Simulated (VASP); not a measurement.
# Hg3H2 (P1) in VASP: single point with PBE

Aim: the single point of Hg3H2 with PBE.

Everything below comes from runs of VASP 6.6.1. Logs are shortened: lines on timing, memory, paths and dates and some standing lists are left out, and cuts for length are marked.

## 1. The cell of the first run

The typed cell holds 5 atoms: a = 3.674 Å, b = 3.676 Å, c = 11.543 Å, α = 83.45°, β = 106.28°, γ = 119.13°.

## 2. Single point, PBE

Input file INCAR:

```
  PREC = Accurate
  ENCUT = 500
  EDIFF = 1E-6
  ISMEAR = 0
  SIGMA = 0.02
  LREAL = False
  LASPH = True
  NELM = 120
  ALGO = Normal
  ISIF = 2
  LWAVE = False
  LCHARG = False
  GGA = PE
  NBANDS = 27
  GGA_COMPAT = False
```

Input file KPOINTS:

```
Automatic mesh
0
Gamma
  8 8 2
```

Input file POSCAR:

```
Hg3H2
1.0
    3.6472412088     -0.0749131341     -0.4373876075
   -1.6865778305      3.2401922675      0.4109524336
   -1.9190251933     -0.9440119872     11.3427735315
Hg H
3 2
Direct
    0.5497195082      0.8188054833      0.3703812105
    0.4499633510      0.1810551979      0.6295662697
    0.0001024902      0.0002142760      0.0000214510
    0.0566387156      0.8241835432      0.8832922731
    0.9435759352      0.1763248764      0.1167387957
```

Potentials or basis: VASP PAW PBE potentials, release 64 (Hg, H).

Started as:

```bash
$ cat potpaw_PBE.64/Hg/POTCAR potpaw_PBE.64/H/POTCAR > POTCAR
$ mpirun -np 1 vasp_std > vasp.out
```

OUTCAR:

```text
PREC = Accurate
   ENCUT = 500
   EDIFF = 1E-6
   ISMEAR = 0
   LREAL = False
   LASPH = True
   NELM = 120
   ISIF = 2
   GGA = PE

 ion  position               nearest neighbor table
   1  0.550  0.819  0.370-   2 3.57   2 3.57   2 3.59
   2  0.450  0.181  0.630-   1 3.57   1 3.57   1 3.59
   3  0.000  0.000  0.000-   4 1.66   5 1.66
   4  0.057  0.824  0.883-   3 1.66
   5  0.944  0.176  0.117-   3 1.66

  LATTYP: Found a triclinic cell.
 ALAT       =     3.6759043257
 B/A-ratio  =     0.9995194221
 C/A-ratio  =     3.0165065499
 COS(alpha) =     0.0395105595
 COS(beta)  =     0.0425587645
 COS(gamma) =     0.4867423544

  Lattice vectors:

 A1 = (   1.6865778305,  -3.2401922675,  -0.4109524336)
 A2 = (   3.6472412088,  -0.0749131341,  -0.4373876075)
 A3 = (   1.7282160155,  -1.0189251213,  10.9053859240)

Analysis of symmetry for initial positions (statically):
=====================================================================
 Subroutine PRICEL returns:
 Original cell was already a primitive cell.

 Routine SETGRP: Setting up the symmetry group for a
 triclinic supercell.

 Subroutine GETGRP returns: Found  1 space group operations
 (whereof  1 operations were pure point group operations)
 out of a pool of  2 trial point group operations.

The static configuration has the point symmetry C_1 .

Analysis of symmetry for dynamics (positions and initial velocities):
=====================================================================
 Subroutine PRICEL returns:
 Original cell was already a primitive cell.

 Routine SETGRP: Setting up the symmetry group for a
 triclinic supercell.

 Subroutine GETGRP returns: Found  1 space group operations
 (whereof  1 operations were pure point group operations)
 out of a pool of  2 trial point group operations.

The dynamic configuration has the point symmetry C_1 .

 Subroutine INISYM returns: Found  1 space group operations
 (whereof  1 operations are pure point group operations),
 and found     1 'primitive' translations

----------------------------------------------------------------------------------------

                                     Primitive cell

  volume of cell :     130.6710

  direct lattice vectors                    reciprocal lattice vectors
     3.647241209 -0.074913134 -0.437387607     0.284230667  0.140366566  0.059769644
    -1.686577831  3.240192267  0.410952434     0.009662600  0.310171859  0.027449083
    -1.919025193 -0.944011987 11.342773532     0.010610112 -0.005824967  0.089472141

  length of vectors
     3.674137767  3.675904326 11.542630883     0.322586818  0.311533947  0.090287146

  position of ions in fractional coordinates (direct lattice)
     0.549719508  0.818805483  0.370381210
     0.449963351  0.181055198  0.629566270
     0.000102490  0.000214276  0.000021451
     0.056638716  0.824183543  0.883292273
     0.943575935  0.176324876  0.116738796

  ion indices of the primitive-cell ions
   primitive index   ion index
                 1           1
                 2           2
                 3           3
                 4           4
                 5           5

----------------------------------------------------------------------------------------

 KPOINTS: Automatic mesh

Automatic generation of k-mesh.
 Grid dimensions read from file:
 generate k-points for:    8    8    2

 Generating k-lattice:

  Cartesian coordinates                     Fractional coordinates (reciprocal lattice)
     0.035528833  0.017545821  0.007471205     0.125000000 -0.000000000 -0.000000000
     0.001207825  0.038771482  0.003431135    -0.000000000  0.125000000  0.000000000
     0.005305056 -0.002912484  0.044736071     0.000000000  0.000000000  0.500000000

  Length of vectors
     0.040323352  0.038941743  0.045143573

  Shift w.r.t. Gamma in fractional coordinates (k-lattice)
     0.000000000  0.000000000  0.000000000

 Subroutine IBZKPT returns following result:
 ===========================================

 Found     68 irreducible k-points:

 Following reciprocal coordinates:
            Coordinates               Weight
  0.000000  0.000000  0.000000      1.000000
  0.125000  0.000000  0.000000      2.000000
  0.250000  0.000000  0.000000      2.000000
  0.375000  0.000000 -0.000000      2.000000
  0.500000  0.000000  0.000000      1.000000
  0.000000  0.125000 -0.000000      2.000000
[... 16 lines left out ...]
  0.125000  0.375000 -0.000000      2.000000
  0.250000  0.375000 -0.000000      2.000000
 [... further k-points ...]
   k-points           NKPTS =     68   k-points in BZ     NKDIM =     68   number of bands    NBANDS=     27
   number of dos      NEDOS =    301   number of ions     NIONS =      5
   total plane-waves  NPLWV =  65856
   dimension x,y,z NGX =    28 NGY =   28 NGZ =   84
   dimension x,y,z NGXF=    56 NGYF=   56 NGZF=  168
   ions per type =               3   2
   NGX,Y,Z   is equivalent  to a cutoff of  12.67, 12.66, 12.10 a.u.
   NGXF,Y,Z  is equivalent  to a cutoff of  25.34, 25.33, 24.20 a.u.
 SYSTEM =  unknown system
   PREC   = accura    normal or accurate (medium, high low for compatibility)
   ISTART =      0    job   : 0-new  1-cont  2-samecut
   ICHARG =      2    charge: 1-file 2-atom 10-const
   ISPIN  =      1    spin polarized calculation?
   LNONCOLLINEAR =      F non collinear calculations
   LSORBIT =      F    spin-orbit coupling
   LASPH  =      T    aspherical Exc in radial PAW
   ENCUT  =  500.0 eV  36.75 Ry    6.06 a.u.   6.70  6.70 21.04*2*pi/ulx,y,z
   NELM   =    120;   NELMIN=  2; NELMDL= -5     # of ELM steps
   EDIFF  = 0.1E-05   stopping-criterion for ELM
   LREAL  =      F    real-space projection
   EDIFFG = 0.1E-04   stopping-criterion for IOM
   NSW    =      0    number of steps for IOM
   IBRION =     -1    ionic relax: 0-MD 1-quasi-New 2-CG
   NFREE  =      0    steps in history (QN), initial steepest desc. (CG)
   ISIF   =      2    stress and relaxation
   ISYM   =      2    0-nonsym 1-usesym 2-fastsym
   POTIM  = 0.5000    time-step for ionic-motion
   TEBEG  =    0.0;   TEEND  =   0.0 temperature during run
   PSTRESS=    0.0 pullay stress
   NELECT =      38.0000    total number of electrons
   NUPDOWN=      -1.0000    fix difference up-down
   EMIN   =  10.00;   EMAX   =-10.00  energy-range for DOS
   EFERMI =   0.00;   METHOD = LEGACY
   ISMEAR =     0;   SIGMA  =   0.02  broadening in eV -4-tet -1-fermi 0-gaus
   EFERMI_NEDOS =   21; number of points for ismear=-14 and -15
   IALGO  =     38    algorithm
   IMIX   =      4    mixing-type and parameters
     AMIX     =   0.40;   BMIX     =  1.00
     AMIX_MAG =   1.60;   BMIX_MAG =  1.00
  volume/ion in A,a.u.               =      26.13       176.36
  Fermi-wavevector in a.u.,A,eV,Ry     =   1.084617  2.049628 16.005802  1.176393
  Thomas-Fermi vector in A             =   2.220711
   LORBIT       =      0    0 simple, 1 ext, 2 COOP (PROOUT), +10 PAW based schemes
   GGA     = PE    functional components
   LHFCALC =     F    Hartree Fock is set to
   AEXX    =    0.0000 exact exchange contribution
   IVDW    =     0    specifies the selected vdW correction
   LEPSILON=     F    determine dielectric tensor
   LRPA    =     F    only Hartree local field effects (RPA)
 non-spin polarized calculation
 Gauss-broadening in eV      SIGMA  =   0.02
  energy-cutoff  :      500.00
  volume of cell :      130.67
 maximum number of plane-waves:      3336
   NGX = 13   NGY = 13   NGZ = 43

 number of electron      38.0000006 magnetization

 Free energy of the ion-electron system (eV)
  ---------------------------------------------------
  ext. energy  EPLUGINS =         0.00000000
  ---------------------------------------------------
  free energy    TOTEN  =        -6.26242782 eV

  energy without entropy =       -6.26242782  energy(sigma->0) =       -6.26242782

 E-fermi :  -1.3001     XC(G=0):  -8.0427

 val. band max:       -1.4160376461   @ k =   0.3750   0.3750   0.5000
 cond. band min:       0.2519311959   @ k =   0.0000   0.5000  -0.0000
 fundamental gap:      1.6679688421
 Fermi energy:        -1.3001020452

 k-point     1 :       0.0000    0.0000    0.0000
  band No.  band energies     occupation
      1      -9.4455      2.00000
      2      -7.8152      2.00000
      3      -7.6191      2.00000
      4      -7.4296      2.00000
      5      -7.2867      2.00000
      6      -6.7271      2.00000
[... 19 lines left out ...]
     26       9.7550      0.00000
     27       9.9761      0.00000

 k-point     2 :       0.1250    0.0000    0.0000
  band No.  band energies     occupation
      1      -9.4210      2.00000
      2      -7.7661      2.00000
      3      -7.6108      2.00000
      4      -7.3849      2.00000
      5      -7.3199      2.00000
      6      -6.6021      2.00000
[... 19 lines left out ...]
     26       8.8276      0.00000
     27       8.8554      0.00000

 k-point     3 :       0.2500    0.0000    0.0000
  band No.  band energies     occupation
      1      -9.3817      2.00000
      2      -7.7677      2.00000
      3      -7.5353      2.00000
      4      -7.3601      2.00000
      5      -7.2845      2.00000
      6      -6.3974      2.00000
[... 19 lines left out ...]
     26       7.2162      0.00000
     27       7.6801      0.00000

 k-point     4 :       0.3750    0.0000   -0.0000
  band No.  band energies     occupation
      1      -9.3646      2.00000
      2      -7.8244      2.00000
      3      -7.5317      2.00000
      4      -7.3182      2.00000
      5      -7.1745      2.00000
      6      -6.4641      2.00000
[... 19 lines left out ...]
     26       6.2252      0.00000
     27       6.7401      0.00000
[... 516 lines left out ...]
      4      -7.3183      2.00000
      5      -7.1744      2.00000
      6      -6.4650      2.00000
[... 19 lines left out ...]
     26       6.7264      0.00000
     27       7.0058      0.00000

 k-point    23 :       0.1250    0.3750   -0.0000
  band No.  band energies     occupation
      1      -9.3505      2.00000
      2      -7.7803      2.00000
      3      -7.5462      2.00000
      4      -7.3467      2.00000
      5      -7.1761      2.00000
      6      -6.4158      2.00000
[... 19 lines left out ...]
     26       5.1828      0.00000
     27       6.4739      0.00000

 k-point    24 :       0.2500    0.3750   -0.0000
  band No.  band energies     occupation
      1      -9.3563      2.00000
      2      -7.6358      2.00000
      3      -7.5070      2.00000
      4      -7.3671      2.00000
      5      -7.2858      2.00000
      6      -6.3360      2.00000
[... 19 lines left out ...]
     26       4.4726      0.00000
     27       5.6815      0.00000

 [... further k-points ...]

------------------------ aborting loop because EDIFF is reached ----------------------------------------

  FORCE on cell =-STRESS in cart. coord.  units (eV):
  Direction    XX          YY          ZZ          XY          YZ          ZX
  --------------------------------------------------------------------------------------
  -------------------------------------------------------------------------------------
  Total        0.0265608     -0.0159488      0.2265064     -0.0458529      0.0800575     -0.1259096
  in kB        0.3256665     -0.1955512      2.7772298     -0.5622095      0.9815970     -1.5437972
  external PRESSURE =       0.9691150 kB  Pullay stress =       0.0000000 kB

 VOLUME and BASIS-vectors are now :
 -----------------------------------------------------------------------------
  energy-cutoff  :      500.00
  volume of cell :      130.67
      direct lattice vectors                 reciprocal lattice vectors
     3.647241209 -0.074913134 -0.437387607     0.284230667  0.140366566  0.059769644
    -1.686577831  3.240192267  0.410952434     0.009662600  0.310171859  0.027449083
    -1.919025193 -0.944011987 11.342773532     0.010610112 -0.005824967  0.089472141

 POSITION                                       TOTAL-FORCE (eV/Angst)
 -----------------------------------------------------------------------------------
     -0.08679      2.26226      4.29720        -0.000876      0.000456     -0.004842
      0.12761     -0.04137      7.01862         0.000886     -0.000422      0.004897
     -0.00003      0.00067      0.00029        -0.000187      0.000452     -0.000119
     -2.87853      1.83243     10.33291         0.044221     -0.028546     -0.087543
      2.92004      0.39044      0.98389        -0.044044      0.028061      0.087607
 -----------------------------------------------------------------------------------
    total drift:                                0.000014     -0.000012     -0.000013

  FREE ENERGIE OF THE ION-ELECTRON SYSTEM (eV)
  ---------------------------------------------------
  free  energy   TOTEN  =        -6.2624278242 eV

  energy  without entropy=       -6.2624278242  energy(sigma->0) =       -6.26242782
```

Wall time 5.4 min (1 thread of AMD EPYC 9755, shared host); peak memory 0.31 GiB.

Results:

* Free energy: -6.2624 eV
* Pressure: 0.1 GPa
* Largest force: 0.102 eV/Å
* Band gap on the k mesh: 1.67 eV (least direct gap 2.02 eV)

Forces in eV/Å, atoms in the order of the input:
```
Hg  -0.001  0.000 -0.005
Hg   0.001  0.000  0.005
Hg   0.000  0.000  0.000
H    0.044 -0.029 -0.088
H   -0.044  0.028  0.088
```

Caveat: spin-orbit coupling is left out, which moves the levels of the heavy elements.
